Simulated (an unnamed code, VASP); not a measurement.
## One calculation of InP, two programs

POSCAR

```
InP
1.0
    0.0000000000      3.0421759819      3.0421759819
    3.0421759819      0.0000000000      3.0421759819
    3.0421759819      3.0421759819      0.0000000000
In P
1 1
Direct
    0.0000000000      0.0000000000      0.0000000000
    0.7500000000      0.7500000000      0.7500000000
```

Contents of INCAR.step1:

```
PREC = Accurate ; ENCUT = 520
ISMEAR = 0 ; SIGMA = 0.05
LREAL = False ; LASPH = True
NELM = 80 ; NBANDS = 16
GGA = PE ; ALGO = Normal
EDIFF = 1E-4 ; LWAVE = True
LCHARG = False
```

Contents of INCAR.step2:

```
PREC = Accurate ; ENCUT = 520
EDIFF = 1E-6 ; ISMEAR = 0
SIGMA = 0.05 ; LREAL = False
LASPH = True ; NELM = 80
ALGO = Normal ; ISIF = 2
LWAVE = False ; LCHARG = False
METAGGA = R2SCAN ; LMIXTAU = True
NBANDS = 16 ; ISTART = 1
```

KPOINTS

```
Automatic mesh
0
Gamma
  8 8 8
```

Input for the unnamed code:

```yaml
crystal:
  lattice:
    - [0.0, 3.0421759819, 3.0421759819]
    - [3.0421759819, 0.0, 3.0421759819]
    - [3.0421759819, 3.0421759819, 0.0]
  atoms:
    - { symbol: In, position: [0.0, 0.0, 0.0] }
    - { symbol: P, position: [0.75, 0.75, 0.75] }
basis:
  ecutwfc: 500
kpoints:
  mp_grid: { grid: [8, 8, 8] }
hamiltonian:
  xc: r2scan
scf:
  occupations: { method: gaussian, width: 0.05 }
output:
  forces: true
  stress: true
  eigenvalues: true
```

Change from the starting cell: strain +0.030 along x and y, +0.030 along z, atoms carried along.

Alike in both runs: task single point; functional r2SCAN; k mesh 8 × 8 × 8; occupations gaussian, width 0.05 eV; no spin polarisation.

```csv
,VASP,unnamed code
version,VASP 6.6.1,unnamed code
potentials or method,"VASP PAW PBE potentials, release 64 (In_d, P)","scalar-relativistic, plane waves, PAW"
plane-wave cutoff (eV),520,500
valence electrons in the cell,18,18
```

```tsv
	VASP	unnamed code	unnamed code less VASP
gap on the k mesh at the Fermi level (eV)	0.51	0.51	-0.001
least direct gap on the mesh (eV)	0.51	0.51	-0.001
pressure (GPa)	-5.0	-5.0	+0.08
```

VASP's potentials were made for PBE, not for r2SCAN.

How long it took:

- unnamed code: 5.9 s of wall time on 2 threads of an Intel Xeon at 2.5 GHz (Skylake/Cascade Lake), started by `dft run input.yaml --threads 2 --pin off --max-ram 5120MiB --backend cpu --events-out ev --progress --plain --runs-dir out`.

Each run was timed once on a shared host, so it is rough. A time includes anything else that the run computed. The unnamed code was a development build.
